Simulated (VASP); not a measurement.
# SnO (I-4m2) in VASP: further runs, part 2 of 2

VASP 6.6.1. The steps go on from the part before.

## (3) Single point, PBE (uniaxial z strain -0.3%)

INCAR

```
SYSTEM = SnO
  PREC = Accurate
  ENCUT = 600
  EDIFF = 1E-6
  ISMEAR = -1
  SIGMA = 0.02
  LREAL = .FALSE.
  LASPH = .TRUE.
  NELM = 120
  ALGO = Normal
  ISIF = 2
  LWAVE = .FALSE.
  LCHARG = .TRUE.
  GGA = PE
  LELF = .TRUE.
  LVHAR = .TRUE.
  NBANDS = 17
  GGA_COMPAT = .FALSE.
```

KPOINTS

```
Automatic mesh
0
G
  8 8 8
  0 0 0
```

POSCAR

```
SnO
1.0
    0.0000000000      2.7082147278      2.6987359763
    2.7082147278      0.0000000000      2.6987359763
    2.7082147278      2.7082147278      0.0000000000
Sn O
1 1
Direct
    0.0000000000      0.0000000000      0.0000000000
    0.2500000000      0.2500000000      0.2500000000
```

Potentials or basis: VASP PAW PBE potentials, release 64 (Sn_d, O).

On the command line:

```
$ cat potpaw_PBE.64/Sn_d/POTCAR potpaw_PBE.64/O/POTCAR > POTCAR
$ mpirun -np 1 vasp_std > vasp.out
```

OUTCAR:

```text
SYSTEM = SnO
   PREC = Accurate
   ENCUT = 600
   EDIFF = 1E-6
   ISMEAR = -1
   LREAL = .FALSE.
   LASPH = .TRUE.
   NELM = 120
   ISIF = 2
   GGA = PE

 ion  position               nearest neighbor table
   1  0.000  0.000  0.000-   2 2.34   2 2.34   2 2.34   2 2.34
   2  0.250  0.250  0.250-   1 2.34   1 2.34   1 2.34   1 2.34

  LATTYP: Found a body centered tetragonal cell.
 ALAT       =     3.8299939979
 C/A-ratio  =     1.4092638149

  Lattice vectors:

 A1 = (   0.0000000000,  -2.7082147278,  -2.6987359763)
 A2 = (   0.0000000000,   2.7082147278,  -2.6987359763)
 A3 = (   2.7082147278,   0.0000000000,   2.6987359763)

Analysis of symmetry for initial positions (statically):
=====================================================================
 Subroutine PRICEL returns:
 Original cell was already a primitive cell.

 Routine SETGRP: Setting up the symmetry group for a
 body centered tetragonal supercell.

 Subroutine GETGRP returns: Found  8 space group operations
 (whereof  8 operations were pure point group operations)
 out of a pool of 16 trial point group operations.

The static configuration has the point symmetry D_2d.

Analysis of symmetry for dynamics (positions and initial velocities):
=====================================================================
 Subroutine PRICEL returns:
 Original cell was already a primitive cell.

 Routine SETGRP: Setting up the symmetry group for a
 body centered tetragonal supercell.

 Subroutine GETGRP returns: Found  8 space group operations
 (whereof  8 operations were pure point group operations)
 out of a pool of 16 trial point group operations.

The dynamic configuration has the point symmetry D_2d.

 Subroutine INISYM returns: Found  8 space group operations
 (whereof  8 operations are pure point group operations),
 and found     1 'primitive' translations

----------------------------------------------------------------------------------------

                                     Primitive cell

  volume of cell :      39.5874

  direct lattice vectors                    reciprocal lattice vectors
     0.000000000  2.708214728  2.698735976    -0.184623470  0.184623470  0.185271922
     2.708214728  0.000000000  2.698735976     0.184623470 -0.184623470  0.185271922
     2.708214728  2.708214728  0.000000000     0.184623470  0.184623470 -0.185271922

  length of vectors
     3.823297383  3.823297383  3.829993998     0.320152052  0.320152052  0.320152052

  position of ions in fractional coordinates (direct lattice)
     0.000000000  0.000000000  0.000000000
     0.250000000  0.250000000  0.250000000

  ion indices of the primitive-cell ions
   primitive index   ion index
                 1           1
                 2           2

----------------------------------------------------------------------------------------

 KPOINTS: Automatic mesh

Automatic generation of k-mesh.
 Grid dimensions read from file:
 generate k-points for:    8    8    8

 Generating k-lattice:

  Cartesian coordinates                     Fractional coordinates (reciprocal lattice)
    -0.023077934  0.023077934  0.023158990     0.125000000  0.000000000  0.000000000
     0.023077934 -0.023077934  0.023158990     0.000000000  0.125000000  0.000000000
     0.023077934  0.023077934 -0.023158990    -0.000000000 -0.000000000  0.125000000

  Length of vectors
     0.040019006  0.040019006  0.040019006

  Shift w.r.t. Gamma in fractional coordinates (k-lattice)
     0.000000000  0.000000000  0.000000000

 Subroutine IBZKPT returns following result:
 ===========================================

 Found     59 irreducible k-points:

 Following reciprocal coordinates:
            Coordinates               Weight
  0.000000  0.000000  0.000000      1.000000
  0.125000  0.000000  0.000000      8.000000
  0.250000  0.000000  0.000000      8.000000
  0.375000 -0.000000  0.000000      8.000000
  0.500000  0.000000  0.000000      4.000000
  0.125000  0.125000  0.000000      2.000000
[... 16 lines left out ...]
  0.250000  0.000000  0.125000     16.000000
  0.375000 -0.000000  0.125000     16.000000
 [... further k-points ...]
   k-points           NKPTS =     59   k-points in BZ     NKDIM =     59   number of bands    NBANDS=     17
   number of dos      NEDOS =    301   number of ions     NIONS =      2
   total plane-waves  NPLWV =  32768
   dimension x,y,z NGX =    32 NGY =   32 NGZ =   32
   dimension x,y,z NGXF=    64 NGYF=   64 NGZF=   64
   ions per type =               1   1
   NGX,Y,Z   is equivalent  to a cutoff of  13.91, 13.91, 13.89 a.u.
   NGXF,Y,Z  is equivalent  to a cutoff of  27.83, 27.83, 27.78 a.u.
 SYSTEM =  SnO
   PREC   = accura    normal or accurate (medium, high low for compatibility)
   ISTART =      0    job   : 0-new  1-cont  2-samecut
   ICHARG =      2    charge: 1-file 2-atom 10-const
   ISPIN  =      1    spin polarized calculation?
   LNONCOLLINEAR =      F non collinear calculations
   LSORBIT =      F    spin-orbit coupling
   LASPH  =      T    aspherical Exc in radial PAW
   ENCUT  =  600.0 eV  44.10 Ry    6.64 a.u.   7.64  7.64  7.65*2*pi/ulx,y,z
   NELM   =    120;   NELMIN=  2; NELMDL= -5     # of ELM steps
   EDIFF  = 0.1E-05   stopping-criterion for ELM
   LREAL  =      F    real-space projection
   EDIFFG = 0.1E-04   stopping-criterion for IOM
   NSW    =      0    number of steps for IOM
   IBRION =     -1    ionic relax: 0-MD 1-quasi-New 2-CG
   NFREE  =      0    steps in history (QN), initial steepest desc. (CG)
   ISIF   =      2    stress and relaxation
   ISYM   =      2    0-nonsym 1-usesym 2-fastsym
   POTIM  = 0.5000    time-step for ionic-motion
   TEBEG  =    0.0;   TEEND  =   0.0 temperature during run
   PSTRESS=    0.0 pullay stress
   NELECT =      20.0000    total number of electrons
   NUPDOWN=      -1.0000    fix difference up-down
   EMIN   =  10.00;   EMAX   =-10.00  energy-range for DOS
   EFERMI =   0.00;   METHOD = LEGACY
   ISMEAR =    -1;   SIGMA  =   0.02  broadening in eV -4-tet -1-fermi 0-gaus
   EFERMI_NEDOS =   21; number of points for ismear=-14 and -15
   IALGO  =     38    algorithm
   IMIX   =      4    mixing-type and parameters
     AMIX     =   0.40;   BMIX     =  1.00
     AMIX_MAG =   1.60;   BMIX_MAG =  1.00
  volume/ion in A,a.u.               =      19.79       133.57
  Fermi-wavevector in a.u.,A,eV,Ry     =   1.303865  2.463948 23.130775  1.700064
  Thomas-Fermi vector in A             =   2.434839
   LORBIT       =      0    0 simple, 1 ext, 2 COOP (PROOUT), +10 PAW based schemes
   GGA     = PE    functional components
   LHFCALC =     F    Hartree Fock is set to
   AEXX    =    0.0000 exact exchange contribution
   IVDW    =     0    specifies the selected vdW correction
   LEPSILON=     F    determine dielectric tensor
   LRPA    =     F    only Hartree local field effects (RPA)
 non-spin polarized calculation
  energy-cutoff  :      600.00
  volume of cell :       39.59
 maximum number of plane-waves:      1363
   NGX = 15   NGY = 15   NGZ = 15

 number of electron      20.0000001 magnetization

 Free energy of the ion-electron system (eV)
  ---------------------------------------------------
  ext. energy  EPLUGINS =         0.00000000
  ---------------------------------------------------
  free energy    TOTEN  =       -10.44437250 eV

  energy without entropy =      -10.44361361  energy(sigma->0) =      -10.44399305

 E-fermi :   6.2039     XC(G=0):  -9.6723

 val. band max:        6.1346677487   @ k =  -0.3750   0.1250   0.5000
 cond. band min:       6.2207367585   @ k =  -0.2500   0.5000   0.2500
 fundamental gap:      0.0860690098
 Fermi energy:         6.2039170980

 k-point     1 :       0.0000    0.0000    0.0000
  band No.  band energies     occupation
      1     -15.5927      2.00000
      2     -15.5927      2.00000
      3     -15.5915      2.00000
      4     -15.5457      2.00000
      5     -15.5455      2.00000
      6     -12.8201      2.00000
[... 9 lines left out ...]
     16      17.6167      0.00000
     17      17.6830      0.00000
[... 441 lines left out ...]
 k-point    24 :       0.3750   -0.0000    0.1250
  band No.  band energies     occupation
      1     -15.7018      2.00000
      2     -15.5754      2.00000
      3     -15.5702      2.00000
      4     -15.5430      2.00000
      5     -15.5286      2.00000
      6     -12.3100      2.00000
[... 9 lines left out ...]
     16      17.9770      0.00000
     17      19.5399      0.00000

 [... further k-points ...]

------------------------ aborting loop because EDIFF is reached ----------------------------------------

  FORCE on cell =-STRESS in cart. coord.  units (eV):
  Direction    XX          YY          ZZ          XY          YZ          ZX
  --------------------------------------------------------------------------------------
  -------------------------------------------------------------------------------------
  Total        0.6529248      0.6529248      0.6526575      0.0000000      0.0000000      0.0000000
  in kB       26.4251302     26.4251302     26.4143132      0.0000000      0.0000000      0.0000000
  external PRESSURE =      26.4215246 kB  Pullay stress =       0.0000000 kB

 VOLUME and BASIS-vectors are now :
 -----------------------------------------------------------------------------
  energy-cutoff  :      600.00
  volume of cell :       39.59
      direct lattice vectors                 reciprocal lattice vectors
     0.000000000  2.708214728  2.698735976    -0.184623470  0.184623470  0.185271922
     2.708214728  0.000000000  2.698735976     0.184623470 -0.184623470  0.185271922
     2.708214728  2.708214728  0.000000000     0.184623470  0.184623470 -0.185271922

 POSITION                                       TOTAL-FORCE (eV/Angst)
 -----------------------------------------------------------------------------------
      0.00000      0.00000      0.00000         0.000000      0.000000      0.000000
      1.35411      1.35411      1.34937        -0.000000     -0.000000     -0.000000
 -----------------------------------------------------------------------------------
    total drift:                               -0.000000     -0.000000     -0.000000

  FREE ENERGIE OF THE ION-ELECTRON SYSTEM (eV)
  ---------------------------------------------------
  free  energy   TOTEN  =       -10.4443724982 eV

  energy  without entropy=      -10.4436136092  energy(sigma->0) =      -10.44399305
```

Wall time 24 s (1 thread of Intel Xeon (Emerald Rapids), shared host); peak memory 0.2 GiB.

Results:

```yaml
Free_energy: -10.4444 eV
Pressure: 2.6 GPa
Band_gap_on_the_k_mesh: zero (bands 10 and 11 overlap by 0.20 eV)
```

Levels at points of the mesh, in eV from the Fermi level:
| k point | band 7 | band 8 | band 9 | band 10 | band 11 | band 12 | band 13 | band 14 |
| --- | --- | --- | --- | --- | --- | --- | --- | --- |
| (0.00, 0.00, 0.00) | -6.34 | -3.72 | -3.72 | -3.71 | 4.44 | 4.45 | 4.45 | 9.05 |
| (0.50, 0.00, 0.00) | -8.06 | -4.15 | -4.14 | -2.43 | 1.62 | 4.57 | 4.60 | 8.51 |
| (0.50, 0.50, 0.00) | -7.86 | -4.91 | -4.91 | -0.69 | -0.18 | 5.20 | 5.20 | 5.37 |
| (0.50, 0.00, 0.50) | -7.88 | -4.90 | -4.90 | -0.69 | -0.17 | 5.19 | 5.23 | 5.37 |

Caveat: the cell differs from its parent crystal (uniaxial z strain -0.3%); the structure was generated, so it needn't be the stable form of SnO; semilocal functionals underestimate gaps, and a narrow one can read as zero; spin-orbit coupling is left out, which moves the levels of the heavy elements.

The gap in the log of VASP goes by the Fermi energy; the results here count the filled bands.